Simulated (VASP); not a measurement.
# W (Fm-3m) in VASP: relaxation of cell and atoms with LDA

Aim: the relaxation of cell and atoms of W with LDA.

All numbers are computed with VASP 6.6.1; they aren't measurements. Logs are shortened: lines on timing, memory, paths and dates and some standing lists are left out, and cuts for length are marked.

### 1 The cell of the first run

The structure is cubic, space group Fm-3m (No. 225). The conventional cell has a = 3.992 Å, b = 3.992 Å, c = 3.992 Å, α = 90.00°, β = 90.00°, γ = 90.00°. Within 3.7 Å of W (site symmetry m-3m) lie 12 W at 2.82 Å.

This isn't the form of W at room conditions, which is bcc.

### 2 Relaxation of cell and atoms, LDA

Contents of INCAR:

```
SYSTEM = W
PREC = Accurate
ENCUT = 500
EDIFF = 1E-7
ISMEAR = 0
SIGMA = 0.1
LREAL = .False.
LASPH = .True.
NELM = 120
ALGO = Normal
ISIF = 3
LWAVE = .False.
LCHARG = .False.
GGA = CA
IBRION = 2
NSW = 100
EDIFFG = -0.002
GGA_COMPAT = .False.
NELMIN = 4
```

Contents of KPOINTS:

```
Automatic mesh
0
Gamma
  18 18 18
  0 0 0
```

Contents of POSCAR:

```
W
1.0
    0.0000000000      1.9958246225      1.9958246225
    1.9958246225      0.0000000000      1.9958246225
    1.9958246225      1.9958246225      0.0000000000
W
1
Direct
    0.0000000000      0.0000000000      0.0000000000
```

Potentials or basis: VASP PAW LDA potentials, release 64 (W_sv).

On the command line:

```console
$ cat potpaw_LDA.64/W_sv/POTCAR > POTCAR
$ mpirun -np 1 vasp_std > vasp.out
```

OUTCAR:

```text
SYSTEM = W
   PREC = Accurate
   ENCUT = 500
   EDIFF = 1E-7
   ISMEAR = 0
   LREAL = .False.
   LASPH = .True.
   NELM = 120
   ISIF = 3
   GGA = CA
   IBRION = 2
   NSW = 100
   EDIFFG = -0.002
   NELMIN = 4

 ion  position               nearest neighbor table
   1  0.000  0.000  0.000-

  LATTYP: Found a face centered cubic cell.
 ALAT       =     3.9916492450

  Lattice vectors:

 A1 = (   0.0000000000,   1.9958246225,   1.9958246225)
 A2 = (   1.9958246225,   0.0000000000,   1.9958246225)
 A3 = (   1.9958246225,   1.9958246225,   0.0000000000)

Analysis of symmetry for initial positions (statically):
=====================================================================
 Subroutine PRICEL returns:
 Original cell was already a primitive cell.

 Routine SETGRP: Setting up the symmetry group for a
 face centered cubic supercell.

 Subroutine GETGRP returns: Found 48 space group operations
 (whereof 48 operations were pure point group operations)
 out of a pool of 48 trial point group operations.

The static configuration has the point symmetry O_h .

Analysis of symmetry for dynamics (positions and initial velocities):
=====================================================================
 Subroutine PRICEL returns:
 Original cell was already a primitive cell.

 Routine SETGRP: Setting up the symmetry group for a
 face centered cubic supercell.

 Subroutine GETGRP returns: Found 48 space group operations
 (whereof 48 operations were pure point group operations)
 out of a pool of 48 trial point group operations.

The dynamic configuration has the point symmetry O_h .

 Subroutine INISYM returns: Found 48 space group operations
 (whereof 48 operations are pure point group operations),
 and found     1 'primitive' translations

----------------------------------------------------------------------------------------

                                     Primitive cell

  volume of cell :      15.9000

  direct lattice vectors                    reciprocal lattice vectors
     0.000000000  1.995824623  1.995824623    -0.250523014  0.250523014  0.250523014
     1.995824623  0.000000000  1.995824623     0.250523014 -0.250523014  0.250523014
     1.995824623  1.995824623  0.000000000     0.250523014  0.250523014 -0.250523014

  length of vectors
     2.822522249  2.822522249  2.822522249     0.433918589  0.433918589  0.433918589

  position of ions in fractional coordinates (direct lattice)
     0.000000000  0.000000000  0.000000000

  ion indices of the primitive-cell ions
   primitive index   ion index
                 1           1

----------------------------------------------------------------------------------------

 KPOINTS: Automatic mesh

Automatic generation of k-mesh.
 Grid dimensions read from file:
 generate k-points for:   18   18   18

 Generating k-lattice:

  Cartesian coordinates                     Fractional coordinates (reciprocal lattice)
    -0.013917945  0.013917945  0.013917945     0.055555556  0.000000000  0.000000000
     0.013917945 -0.013917945  0.013917945     0.000000000  0.055555556  0.000000000
     0.013917945  0.013917945 -0.013917945     0.000000000  0.000000000  0.055555556

  Length of vectors
     0.024106588  0.024106588  0.024106588

  Shift w.r.t. Gamma in fractional coordinates (k-lattice)
     0.000000000  0.000000000  0.000000000

 Subroutine IBZKPT returns following result:
 ===========================================

 Found    195 irreducible k-points:

 Following reciprocal coordinates:
            Coordinates               Weight
  0.000000  0.000000  0.000000      1.000000
  0.055556  0.000000  0.000000      8.000000
  0.111111  0.000000  0.000000      8.000000
  0.166667  0.000000  0.000000      8.000000
  0.222222  0.000000  0.000000      8.000000
  0.277778  0.000000  0.000000      8.000000
[... 16 lines left out ...]
 -0.277778  0.055556  0.000000     24.000000
 -0.222222  0.055556  0.000000     24.000000
 [... further k-points ...]
   k-points           NKPTS =    195   k-points in BZ     NKDIM =    195   number of bands    NBANDS=     11
   number of dos      NEDOS =    301   number of ions     NIONS =      1
   total plane-waves  NPLWV =  13824
   dimension x,y,z NGX =    24 NGY =   24 NGZ =   24
   dimension x,y,z NGXF=    48 NGYF=   48 NGZF=   48
   ions per type =               1
   NGX,Y,Z   is equivalent  to a cutoff of  14.14, 14.14, 14.14 a.u.
   NGXF,Y,Z  is equivalent  to a cutoff of  28.27, 28.27, 28.27 a.u.
 SYSTEM =  W
   PREC   = accura    normal or accurate (medium, high low for compatibility)
   ISTART =      0    job   : 0-new  1-cont  2-samecut
   ICHARG =      2    charge: 1-file 2-atom 10-const
   ISPIN  =      1    spin polarized calculation?
   LNONCOLLINEAR =      F non collinear calculations
   LSORBIT =      F    spin-orbit coupling
   LASPH  =      T    aspherical Exc in radial PAW
   ENCUT  =  500.0 eV  36.75 Ry    6.06 a.u.   5.15  5.15  5.15*2*pi/ulx,y,z
   NELM   =    120;   NELMIN=  4; NELMDL= -5     # of ELM steps
   EDIFF  = 0.1E-06   stopping-criterion for ELM
   LREAL  =      F    real-space projection
   EDIFFG = -.2E-02   stopping-criterion for IOM
   NSW    =    100    number of steps for IOM
   IBRION =      2    ionic relax: 0-MD 1-quasi-New 2-CG
   NFREE  =      1    steps in history (QN), initial steepest desc. (CG)
   ISIF   =      3    stress and relaxation
   ISYM   =      2    0-nonsym 1-usesym 2-fastsym
   POTIM  = 0.5000    time-step for ionic-motion
   TEBEG  =    0.0;   TEEND  =   0.0 temperature during run
   PSTRESS=    0.0 pullay stress
   NELECT =      14.0000    total number of electrons
   NUPDOWN=      -1.0000    fix difference up-down
   EMIN   =  10.00;   EMAX   =-10.00  energy-range for DOS
   EFERMI =   0.00;   METHOD = LEGACY
   ISMEAR =     0;   SIGMA  =   0.10  broadening in eV -4-tet -1-fermi 0-gaus
   EFERMI_NEDOS =   21; number of points for ismear=-14 and -15
   IALGO  =     38    algorithm
   IMIX   =      4    mixing-type and parameters
     AMIX     =   0.40;   BMIX     =  1.00
     AMIX_MAG =   1.60;   BMIX_MAG =  1.00
  volume/ion in A,a.u.               =      15.90       107.30
  Fermi-wavevector in a.u.,A,eV,Ry     =   1.569104  2.965177 33.498743  2.462088
  Thomas-Fermi vector in A             =   2.671036
   LORBIT       =      0    0 simple, 1 ext, 2 COOP (PROOUT), +10 PAW based schemes
   GGA     = CA    functional components
   LHFCALC =     F    Hartree Fock is set to
   AEXX    =    0.0000 exact exchange contribution
   IVDW    =     0    specifies the selected vdW correction
   LEPSILON=     F    determine dielectric tensor
   LRPA    =     F    only Hartree local field effects (RPA)
 conjugate gradient relaxation of ions
 non-spin polarized calculation
 Gauss-broadening in eV      SIGMA  =   0.10
  energy-cutoff  :      500.00
  volume of cell :       15.90
 maximum number of plane-waves:       419
 NGX is ok and might be reduce to    24

--------------------------------------- Ionic step        1  -------------------------------------------

 number of electron      14.0000000 magnetization

 Free energy of the ion-electron system (eV)
  ---------------------------------------------------
  ext. energy  EPLUGINS =         0.00000000
  ---------------------------------------------------
  free energy    TOTEN  =       -13.61426837 eV

  energy without entropy =      -13.60860876  energy(sigma->0) =      -13.61143856

------------------------ aborting loop because EDIFF is reached ----------------------------------------

  FORCE on cell =-STRESS in cart. coord.  units (eV):
  Direction    XX          YY          ZZ          XY          YZ          ZX
  --------------------------------------------------------------------------------------
  -------------------------------------------------------------------------------------
  Total       -0.2619925     -0.2619925     -0.2619925      0.0000000      0.0000000      0.0000000
  in kB      -26.3999051    -26.3999051    -26.3999051      0.0000000      0.0000000      0.0000000
  external PRESSURE =     -26.3999051 kB  Pullay stress =       0.0000000 kB
[... 90 lines left out ...]
  energy  without entropy=      -13.6098556927  energy(sigma->0) =      -13.61261906

--------------------------------------- Ionic step        4  -------------------------------------------

 number of electron      13.9999999 magnetization

 Free energy of the ion-electron system (eV)
  ---------------------------------------------------
  ext. energy  EPLUGINS =         0.00000000
  ---------------------------------------------------
  free energy    TOTEN  =       -13.61538262 eV

  energy without entropy =      -13.60985787  energy(sigma->0) =      -13.61262024

 E-fermi :  10.8995     XC(G=0): -13.8489

 val. band max:       10.8955574572   @ k =  -0.3333   0.1667   0.0556
 cond. band min:      10.9226545182   @ k =   0.2222   0.1111   0.0000
 fundamental gap:      0.0270970610
 Fermi energy:        10.8994967559

 k-point     1 :       0.0000    0.0000    0.0000
  band No.  band energies     occupation
      1     -62.2320      2.00000
      2     -26.0525      2.00000
      3     -26.0525      2.00000
      4     -26.0525      2.00000
      5       1.8135      2.00000
      6      10.2840      2.00000
      7      10.2840      2.00000
      8      10.2840      2.00000
      9      13.5572      0.00000
     10      13.5573      0.00000
     11      23.8413      0.00000
[... 309 lines left out ...]
 k-point    24 :      -0.2222    0.0556    0.0000
  band No.  band energies     occupation
      1     -62.1676      2.00000
      2     -26.7113      2.00000
      3     -26.1824      2.00000
      4     -26.1227      2.00000
      5       4.1051      2.00000
      6       9.1937      2.00000
      7      10.7121      1.99197
      8      10.8618      1.40619
      9      13.0448      0.00000
     10      14.1412      0.00000
     11      24.5820      0.00000

 [... further k-points ...]

------------------------ aborting loop because EDIFF is reached ----------------------------------------

  FORCE on cell =-STRESS in cart. coord.  units (eV):
  Direction    XX          YY          ZZ          XY          YZ          ZX
  --------------------------------------------------------------------------------------
  -------------------------------------------------------------------------------------
  Total        0.0007781      0.0007781      0.0007781      0.0000000      0.0000000     -0.0000000
  in kB        0.0790745      0.0790745      0.0790745      0.0000000      0.0000000     -0.0000000
  external PRESSURE =       0.0790745 kB  Pullay stress =       0.0000000 kB
[... 16 lines left out ...]
  FREE ENERGIE OF THE ION-ELECTRON SYSTEM (eV)
  ---------------------------------------------------
  free  energy   TOTEN  =       -13.6153826161 eV

  energy  without entropy=      -13.6098578691  energy(sigma->0) =      -13.61262024

 reached required accuracy - stopping structural energy minimisation
```

Wall time 48 s (1 thread of Intel Xeon 8481C, shared host); peak memory 0.16 GiB.

Results:

```yaml
Free_energy: -13.6154 eV
Relaxed_volume: 15.76 Å³/atom
Relaxed_cell: a = 2.814 Å, b = 2.814 Å, c = 2.814 Å, α = 60.00°, β = 60.00°, γ = 60.00°
Space_group_after_relaxing_to_0.1_Å: Fm-3m (No. 225)
Energy_gained_by_relaxing: 1.1 meV/atom
Ionic_steps: 4
Pressure_after_relaxing: 0.0 GPa
Band_gap_on_the_k_mesh: zero (bands 7 and 8 overlap by 4.07 eV)
```

The path:
```
step  energy change (eV)  largest force (eV/Å)  pressure (GPa)  volume (Å³)
   1              0.0000                0.0000           -2.64        15.90
   2              0.0129                0.0000            9.95        15.30
   3             -0.0011                0.0000           -0.04        15.77
   4             -0.0011                0.0000            0.01        15.76
```

Final structure:
```
CELL_PARAMETERS angstrom
0.00000 1.99015 1.99015
1.99015 0.00000 1.99015
1.99015 1.99015 0.00000
ATOMIC_POSITIONS crystal
W 0.00000 0.00000 0.00000
```

Levels at points of the mesh, in eV from the Fermi level:
```tsv
k point	band 5	band 6	band 7	band 8	band 9	band 10
(0.00, 0.00, 0.00)	-9.09	-0.62	-0.62	-0.62	2.66	2.66
(0.50, 0.00, 0.00)	-5.77	-0.87	-0.87	0.94	5.31	5.31
(0.50, 0.50, 0.00)	-5.75	-4.75	3.45	5.26	6.11	6.11
```

Caveat: spin-orbit coupling is left out, which moves the levels of the heavy elements.

The gap in the log of VASP goes by the Fermi energy; the results here count the filled bands.